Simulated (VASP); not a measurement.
# Ga3Se in VASP: a series of runs

Ga3Se is run at these levels: PBEsol; tasks: single point.

Everything below comes from runs of VASP 6.6.1. Logs are shortened: lines on timing, memory, paths and dates and some standing lists are left out, and cuts for length are marked.

## Step 1: The cell of the first run

It takes space group Pm-3m (No. 221, cubic). The conventional cell has a = 4.342 Å, b = 4.342 Å, c = 4.342 Å, α = 90.00°, β = 90.00°, γ = 90.00°. Se (site symmetry m-3m) has 12 Ga at 3.07 Å within 4.0 Å. Ga (site symmetry 4/mmm) has 4 Se at 3.07 Å and 8 Ga at 3.07 Å within 4.0 Å.

## Step 2: Single point, PBEsol (volume scaled by 0.94)

INCAR

```
  PREC = Accurate
  ENCUT = 520
  EDIFF = 1E-6
  ISMEAR = -1
  SIGMA = 0.05
  LREAL = F
  LASPH = T
  NELM = 60
  ALGO = Normal
  ISIF = 2
  LWAVE = F
  LCHARG = F
  GGA = PS
  NBANDS = 30
```

KPOINTS

```
regular mesh
0
Gamma
  6 6 6
```

POSCAR

```
Ga3Se
1.0
    4.3419811414      0.0000000000      0.0000000000
    0.0000000000      4.3419811414      0.0000000000
    0.0000000000      0.0000000000      4.3419811414
Se Ga
1 3
Direct
    0.0000000000      0.0000000000      0.0000000000
    0.5000000000      0.5000000000      0.0000000000
    0.5000000000      0.0000000000      0.5000000000
    0.0000000000      0.5000000000      0.5000000000
```

Potentials or basis: VASP PAW PBE potentials, release 64 (Se, Ga_d).

On the command line:

```sh
> cat potpaw_PBE.64/Se/POTCAR potpaw_PBE.64/Ga_d/POTCAR > POTCAR
> mpirun -np 1 vasp_std > vasp.out
```

OUTCAR:

```text
PREC = Accurate
   ENCUT = 520
   EDIFF = 1E-6
   ISMEAR = -1
   LREAL = F
   LASPH = T
   NELM = 60
   ISIF = 2
   GGA = PS

 ion  position               nearest neighbor table
   1  0.000  0.000  0.000-
   2  0.500  0.500  0.000-
   3  0.500  0.000  0.500-
   4  0.000  0.500  0.500-

  LATTYP: Found a simple cubic cell.
 ALAT       =     4.3419811414

  Lattice vectors:

 A1 = (   4.3419811414,   0.0000000000,   0.0000000000)
 A2 = (   0.0000000000,   4.3419811414,   0.0000000000)
 A3 = (   0.0000000000,   0.0000000000,   4.3419811414)

Analysis of symmetry for initial positions (statically):
=====================================================================
 Subroutine PRICEL returns:
 Original cell was already a primitive cell.

 Routine SETGRP: Setting up the symmetry group for a
 simple cubic supercell.

 Subroutine GETGRP returns: Found 48 space group operations
 (whereof 48 operations were pure point group operations)
 out of a pool of 48 trial point group operations.

The static configuration has the point symmetry O_h .

Analysis of symmetry for dynamics (positions and initial velocities):
=====================================================================
 Subroutine PRICEL returns:
 Original cell was already a primitive cell.

 Routine SETGRP: Setting up the symmetry group for a
 simple cubic supercell.

 Subroutine GETGRP returns: Found 48 space group operations
 (whereof 48 operations were pure point group operations)
 out of a pool of 48 trial point group operations.

The dynamic configuration has the point symmetry O_h .

 Subroutine INISYM returns: Found 48 space group operations
 (whereof 48 operations are pure point group operations),
 and found     1 'primitive' translations

----------------------------------------------------------------------------------------

                                     Primitive cell

  volume of cell :      81.8585

  direct lattice vectors                    reciprocal lattice vectors
     4.341981141  0.000000000  0.000000000     0.230309614  0.000000000  0.000000000
     0.000000000  4.341981141  0.000000000     0.000000000  0.230309614  0.000000000
     0.000000000  0.000000000  4.341981141     0.000000000  0.000000000  0.230309614

  length of vectors
     4.341981141  4.341981141  4.341981141     0.230309614  0.230309614  0.230309614

  position of ions in fractional coordinates (direct lattice)
     0.000000000  0.000000000  0.000000000
     0.500000000  0.500000000  0.000000000
     0.500000000  0.000000000  0.500000000
     0.000000000  0.500000000  0.500000000

  ion indices of the primitive-cell ions
   primitive index   ion index
                 1           1
                 2           2
                 3           3
                 4           4

----------------------------------------------------------------------------------------

 KPOINTS: regular mesh

Automatic generation of k-mesh.
 Grid dimensions read from file:
 generate k-points for:    6    6    6

 Generating k-lattice:

  Cartesian coordinates                     Fractional coordinates (reciprocal lattice)
     0.038384936  0.000000000  0.000000000     0.166666667  0.000000000  0.000000000
     0.000000000  0.038384936  0.000000000     0.000000000  0.166666667  0.000000000
     0.000000000  0.000000000  0.038384936     0.000000000  0.000000000  0.166666667

  Length of vectors
     0.038384936  0.038384936  0.038384936

  Shift w.r.t. Gamma in fractional coordinates (k-lattice)
     0.000000000  0.000000000  0.000000000

 Subroutine IBZKPT returns following result:
 ===========================================

 Found     20 irreducible k-points:

 Following reciprocal coordinates:
            Coordinates               Weight
  0.000000  0.000000  0.000000      1.000000
  0.166667  0.000000  0.000000      6.000000
  0.333333  0.000000  0.000000      6.000000
  0.500000  0.000000  0.000000      3.000000
  0.166667  0.166667  0.000000     12.000000
  0.333333  0.166667  0.000000     24.000000
[... 12 lines left out ...]
  0.500000  0.500000  0.333333      6.000000
  0.500000  0.500000  0.500000      1.000000
   k-points           NKPTS =     20   k-points in BZ     NKDIM =     20   number of bands    NBANDS=     30
   number of dos      NEDOS =    301   number of ions     NIONS =      4
   total plane-waves  NPLWV =  32768
   dimension x,y,z NGX =    32 NGY =   32 NGZ =   32
   dimension x,y,z NGXF=    64 NGYF=   64 NGZF=   64
   ions per type =               1   3
   NGX,Y,Z   is equivalent  to a cutoff of  12.25, 12.25, 12.25 a.u.
   NGXF,Y,Z  is equivalent  to a cutoff of  24.50, 24.50, 24.50 a.u.
 SYSTEM =  unknown system
   PREC   = accura    normal or accurate (medium, high low for compatibility)
   ISTART =      0    job   : 0-new  1-cont  2-samecut
   ICHARG =      2    charge: 1-file 2-atom 10-const
   ISPIN  =      1    spin polarized calculation?
   LNONCOLLINEAR =      F non collinear calculations
   LSORBIT =      F    spin-orbit coupling
   LASPH  =      T    aspherical Exc in radial PAW
   ENCUT  =  520.0 eV  38.22 Ry    6.18 a.u.   8.07  8.07  8.07*2*pi/ulx,y,z
   NELM   =     60;   NELMIN=  2; NELMDL= -5     # of ELM steps
   EDIFF  = 0.1E-05   stopping-criterion for ELM
   LREAL  =      F    real-space projection
   EDIFFG = 0.1E-04   stopping-criterion for IOM
   NSW    =      0    number of steps for IOM
   IBRION =     -1    ionic relax: 0-MD 1-quasi-New 2-CG
   NFREE  =      0    steps in history (QN), initial steepest desc. (CG)
   ISIF   =      2    stress and relaxation
   ISYM   =      2    0-nonsym 1-usesym 2-fastsym
   POTIM  = 0.5000    time-step for ionic-motion
   TEBEG  =    0.0;   TEEND  =   0.0 temperature during run
   PSTRESS=    0.0 pullay stress
   NELECT =      45.0000    total number of electrons
   NUPDOWN=      -1.0000    fix difference up-down
   EMIN   =  10.00;   EMAX   =-10.00  energy-range for DOS
   EFERMI =   0.00;   METHOD = LEGACY
   ISMEAR =    -1;   SIGMA  =   0.05  broadening in eV -4-tet -1-fermi 0-gaus
   EFERMI_NEDOS =   21; number of points for ismear=-14 and -15
   IALGO  =     38    algorithm
   IMIX   =      4    mixing-type and parameters
     AMIX     =   0.40;   BMIX     =  1.00
     AMIX_MAG =   1.60;   BMIX_MAG =  1.00
  volume/ion in A,a.u.               =      20.46       138.10
  Fermi-wavevector in a.u.,A,eV,Ry     =   1.341089  2.534292 24.470361  1.798521
  Thomas-Fermi vector in A             =   2.469351
   LORBIT       =      0    0 simple, 1 ext, 2 COOP (PROOUT), +10 PAW based schemes
   GGA     = PS    functional components
   LHFCALC =     F    Hartree Fock is set to
   AEXX    =    0.0000 exact exchange contribution
   IVDW    =     0    specifies the selected vdW correction
   LEPSILON=     F    determine dielectric tensor
   LRPA    =     F    only Hartree local field effects (RPA)
 non-spin polarized calculation
  energy-cutoff  :      520.00
  volume of cell :       81.86
 maximum number of plane-waves:      2272
   NGX = 17   NGY = 17   NGZ = 17

 number of electron      45.0000082 magnetization

 Free energy of the ion-electron system (eV)
  ---------------------------------------------------
  ext. energy  EPLUGINS =         0.00000000
  ---------------------------------------------------
  free energy    TOTEN  =       -14.02746315 eV

  energy without entropy =      -14.01763131  energy(sigma->0) =      -14.02254723

 E-fermi :   5.0310     XC(G=0): -10.7021

 val. band max:        4.9432663362   @ k =   0.3333   0.1667   0.1667
 cond. band min:       5.1242665979   @ k =   0.1667   0.1667   0.0000
 fundamental gap:      0.1810002617
 Fermi energy:         5.0309977722

 k-point     1 :       0.0000    0.0000    0.0000
  band No.  band energies     occupation
      1      -9.9856      2.00000
      2      -9.9385      2.00000
      3      -9.9385      2.00000
      4      -9.9385      2.00000
      5      -9.8774      2.00000
      6      -9.8774      2.00000
[... 22 lines left out ...]
     29      11.1877      0.00000
     30      12.2753      0.00000

 k-point     2 :       0.1667    0.0000    0.0000
  band No.  band energies     occupation
      1      -9.9623      2.00000
      2      -9.9347      2.00000
      3      -9.9226      2.00000
      4      -9.9226      2.00000
      5      -9.8749      2.00000
      6      -9.8655      2.00000
[... 22 lines left out ...]
     29      11.9790      0.00000
     30      12.4595      0.00000

 k-point     3 :       0.3333    0.0000    0.0000
  band No.  band energies     occupation
      1      -9.9264      2.00000
      2      -9.9071      2.00000
      3      -9.8798      2.00000
      4      -9.8798      2.00000
      5      -9.8679      2.00000
      6      -9.8361      2.00000
[... 22 lines left out ...]
     29      11.8649      0.00000
     30      12.2754      0.00000

 k-point     4 :       0.5000    0.0000    0.0000
  band No.  band energies     occupation
      1      -9.9219      2.00000
      2      -9.8777      2.00000
      3      -9.8441      2.00000
      4      -9.8400      2.00000
      5      -9.8400      2.00000
      6      -9.8142      2.00000
[... 22 lines left out ...]
     29       9.9909      0.00000
     30      11.5172      0.00000

 k-point     5 :       0.1667    0.1667    0.0000
  band No.  band energies     occupation
      1      -9.9446      2.00000
      2      -9.9250      2.00000
      3      -9.9127      2.00000
      4      -9.9098      2.00000
      5      -9.8678      2.00000
      6      -9.8569      2.00000
[... 22 lines left out ...]
     29      11.9294      0.00000
     30      12.3972      0.00000
[... 394 lines left out ...]
     29      12.2462      0.00000
     30      13.4935      0.00000

 k-point    18 :       0.5000    0.3333    0.3333
  band No.  band energies     occupation
      1     -10.0001      2.00000
      2      -9.8818      2.00000
      3      -9.8642      2.00000
      4      -9.8613      2.00000
      5      -9.8581      2.00000
      6      -9.8562      2.00000
[... 22 lines left out ...]
     29      12.5700      0.00000
     30      12.7138      0.00000

 k-point    19 :       0.5000    0.5000    0.3333
  band No.  band energies     occupation
      1     -10.0253      2.00000
      2      -9.8729      2.00000
      3      -9.8729      2.00000
      4      -9.8717      2.00000
      5      -9.8577      2.00000
      6      -9.8577      2.00000
[... 22 lines left out ...]
     29      12.6738      0.00000
     30      13.6923      0.00000

 k-point    20 :       0.5000    0.5000    0.5000
  band No.  band energies     occupation
      1     -10.0538      2.00000
      2      -9.8795      2.00000
      3      -9.8795      2.00000
      4      -9.8795      2.00000
      5      -9.8626      2.00000
      6      -9.8626      2.00000
[... 22 lines left out ...]
     29      14.0608      0.00000
     30      14.0609      0.00000

------------------------ aborting loop because EDIFF is reached ----------------------------------------

  FORCE on cell =-STRESS in cart. coord.  units (eV):
  Direction    XX          YY          ZZ          XY          YZ          ZX
  --------------------------------------------------------------------------------------
  -------------------------------------------------------------------------------------
  Total       -0.5058772     -0.5058772     -0.5058772     -0.0000000      0.0000000      0.0000000
  in kB       -9.9012926     -9.9012926     -9.9012926     -0.0000000      0.0000000      0.0000000
  external PRESSURE =      -9.9012926 kB  Pullay stress =       0.0000000 kB

 VOLUME and BASIS-vectors are now :
 -----------------------------------------------------------------------------
  energy-cutoff  :      520.00
  volume of cell :       81.86
      direct lattice vectors                 reciprocal lattice vectors
     4.341981141  0.000000000  0.000000000     0.230309614  0.000000000  0.000000000
     0.000000000  4.341981141  0.000000000     0.000000000  0.230309614  0.000000000
     0.000000000  0.000000000  4.341981141     0.000000000  0.000000000  0.230309614

 POSITION                                       TOTAL-FORCE (eV/Angst)
 -----------------------------------------------------------------------------------
      0.00000      0.00000      0.00000         0.000000      0.000000      0.000000
      2.17099      2.17099      0.00000         0.000000      0.000000      0.000000
      2.17099      0.00000      2.17099         0.000000      0.000000      0.000000
      0.00000      2.17099      2.17099         0.000000      0.000000      0.000000
 -----------------------------------------------------------------------------------
    total drift:                                0.000000     -0.000000     -0.000000

  FREE ENERGIE OF THE ION-ELECTRON SYSTEM (eV)
  ---------------------------------------------------
  free  energy   TOTEN  =       -14.0274631476 eV

  energy  without entropy=      -14.0176313077  energy(sigma->0) =      -14.02254723
```

It took 44 s on 1 thread of Intel Xeon Platinum 8488C (Sapphire Rapids), shared host; peak memory 0.19 GiB.

Results:

| Item | Value |
| --- | --- |
| Free energy | -14.0275 eV |
| Pressure | -1.0 GPa |

Levels at points of the mesh, in eV from the Fermi level:
```
           k point  band 21  band 22  band 23  band 24  band 25  band 26
(0.00, 0.00, 0.00)    -2.75    -2.75     1.70     1.70     1.70     4.56
(0.50, 0.00, 0.00)    -1.94    -1.08    -0.38    -0.38     1.04     4.31
(0.50, 0.50, 0.00)    -0.87    -0.58    -0.58     1.52     1.61     1.61
(0.50, 0.50, 0.50)    -5.13    -5.13    -3.74     4.26     4.26     4.26
```

Caveat: the PAW data sets were made with another functional, which shifts forces and pressure a little.

## Step 3: Single point, PBEsol (volume scaled by 0.98)

INCAR

```
PREC = Accurate
ENCUT = 520
EDIFF = 1E-7
ISMEAR = -1
SIGMA = 0.05
LREAL = F
LASPH = T
NELM = 60
ALGO = Normal
ISIF = 2
LWAVE = F
LCHARG = F
GGA = PS
NBANDS = 30
```

KPOINTS

```
Automatic mesh
0
Gamma
  6 6 6
```

POSCAR

```
Ga3Se
1.0
    4.4027160164      0.0000000000      0.0000000000
    0.0000000000      4.4027160164      0.0000000000
    0.0000000000      0.0000000000      4.4027160164
Se Ga
1 3
Direct
    0.0000000000      0.0000000000      0.0000000000
    0.5000000000      0.5000000000      0.0000000000
    0.5000000000      0.0000000000      0.5000000000
    0.0000000000      0.5000000000      0.5000000000
```

Potentials or basis: VASP PAW PBE potentials, release 64 (Se, Ga_d).

On the command line:

```sh
> cat potpaw_PBE.64/Se/POTCAR potpaw_PBE.64/Ga_d/POTCAR > POTCAR
> mpirun -np 1 vasp_std > vasp.out
```

Wall time 74 s (1 thread of Intel Xeon Platinum 8488C (Sapphire Rapids), shared host); peak memory 0.22 GiB.

The run converged. Its results:

| Item | Value |
| --- | --- |
| Free energy | -13.9827 eV |
| Pressure | -2.9 GPa |

Levels at points of the mesh, in eV from the Fermi level:
```csv
k point,band 21,band 22,band 23,band 24,band 25,band 26
"(0.00, 0.00, 0.00)",-2.81,-2.81,1.64,1.64,1.64,4.45
"(0.50, 0.00, 0.00)",-2.08,-1.04,-0.30,-0.30,1.12,4.09
"(0.50, 0.50, 0.00)",-0.82,-0.65,-0.65,1.42,1.64,1.64
"(0.50, 0.50, 0.50)",-4.98,-4.98,-3.57,4.07,4.07,4.07
```

Caveat: the PAW data sets were made with another functional, which shifts forces and pressure a little.

## Step 4: Single point, PBEsol (volume scaled by 1.06)

INCAR

```
SYSTEM = Ga3Se
PREC = Accurate
ENCUT = 520
EDIFF = 1E-6
ISMEAR = -1
SIGMA = 0.05
LREAL = .FALSE.
LASPH = .TRUE.
NELM = 80
ALGO = Normal
ISIF = 2
LWAVE = .FALSE.
LCHARG = .FALSE.
GGA = PS
NBANDS = 30
```

KPOINTS

```
Automatic mesh
0
G
  6 6 6
  0 0 0
```

POSCAR

```
Ga3Se
1.0
    4.5193981489      0.0000000000      0.0000000000
    0.0000000000      4.5193981489      0.0000000000
    0.0000000000      0.0000000000      4.5193981489
Se Ga
1 3
Direct
    0.0000000000      0.0000000000      0.0000000000
    0.5000000000      0.5000000000      0.0000000000
    0.5000000000      0.0000000000      0.5000000000
    0.0000000000      0.5000000000      0.5000000000
```

On the command line:

```sh
> cat potpaw_PBE.64/Se/POTCAR potpaw_PBE.64/Ga_d/POTCAR > POTCAR
> mpirun -np 1 vasp_std > vasp.out
```

Run time: 71 s. Hardware: 1 thread of Intel Xeon Platinum 8488C (Sapphire Rapids), shared host; peak memory 0.22 GiB.

The run converged. Its results:

- Free energy: -13.8042 eV
- Pressure: -5.2 GPa

Levels at points of the mesh, in eV from the Fermi level:
```
           k point  band 18  band 19  band 20  band 21  band 22  band 23  band 24  band 25  band 26  band 27
(0.00, 0.00, 0.00)    -3.48    -3.48    -3.48    -2.94    -2.94     1.53     1.53     1.53     4.23     4.23
(0.50, 0.00, 0.00)    -5.26    -2.61    -2.61    -2.37    -1.00    -0.18    -0.18     1.24     3.70     3.98
(0.50, 0.50, 0.00)    -6.57    -6.20    -2.02    -0.80    -0.80    -0.76     1.21     1.67     1.67     1.82
(0.50, 0.50, 0.50)    -5.02    -5.02    -4.56    -4.56    -4.56    -3.27     3.71     3.71     3.71     8.06
```

Caveat: the PAW data sets were made with another functional, which shifts forces and pressure a little.

[end of part 1 of 2]
